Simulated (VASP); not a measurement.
## HfCo: single point with LDA

Crystal: HfCo.

```
Hf Co
1.0
     6.32800    0.00000    0.00000
     0.00000    3.16400    0.00000
     0.00000    0.00000    3.16400
Hf Co
2 2
Direct
  0.25000 0.50000 0.50000
  0.75000 0.50000 0.50000
  0.00000 0.00000 0.00000
  0.50000 0.00000 0.00000
```

- Program: VASP 6.6.1
- Task: single point
- Functional: LDA
- Potentials or basis: VASP PAW LDA potentials, release 64 (Hf_pv, Co)
- Cutoff: 520 eV
- k mesh: 5 × 10 × 10
- Occupations: fermi-dirac, width 0.1 eV
- Spin: collinear spin, antiferromagnetic start
- Starting moments: [0.0, 0.0, 2.0, -2.0] μB

```
Pressure                                              : -14.0 GPa
Band gap on the k mesh                                : zero (filled and empty bands overlap)
Net moment                                            : 0.00 μB per cell
Valence electrons inside the program's atomic spheres : Hf 8.45; Co 8.30
```

Levels at points of the mesh, in eV from the Fermi level:
Spin up:
| k point | band 15 | band 16 | band 17 | band 18 | band 19 | band 20 | band 21 | band 22 | band 23 | band 24 |
| --- | --- | --- | --- | --- | --- | --- | --- | --- | --- | --- |
| (0.00, 0.00, 0.00) | -1.30 | -1.30 | -1.30 | -0.97 | -0.68 | -0.09 | 1.09 | 1.09 | 1.47 | 1.47 |
| (0.00, 0.50, 0.00) | -1.33 | -0.97 | -0.68 | -0.61 | -0.26 | -0.09 | 0.89 | 0.89 | 1.47 | 1.47 |
| (0.00, 0.50, 0.50) | -1.91 | -1.91 | -0.61 | -0.59 | -0.59 | -0.26 | 0.89 | 0.89 | 1.65 | 4.16 |
Spin down:
```
           k point  band 15  band 16  band 17  band 18  band 19  band 20  band 21  band 22  band 23  band 24
(0.00, 0.00, 0.00)    -1.30    -1.30    -1.30    -0.97    -0.68    -0.09     1.09     1.09     1.47     1.47
(0.00, 0.50, 0.00)    -1.33    -0.97    -0.68    -0.61    -0.26    -0.09     0.89     0.89     1.47     1.47
(0.00, 0.50, 0.50)    -1.91    -1.91    -0.61    -0.59    -0.59    -0.26     0.89     0.89     1.65     4.16
```

It took 3 min on 1 thread of Intel Xeon 8481C (shared host), peak memory 0.3 GiB.

Caveat: the cell stands under tension; the moments typed at the start vanished in this run; spin-orbit coupling is left out, which moves the levels of the heavy elements.
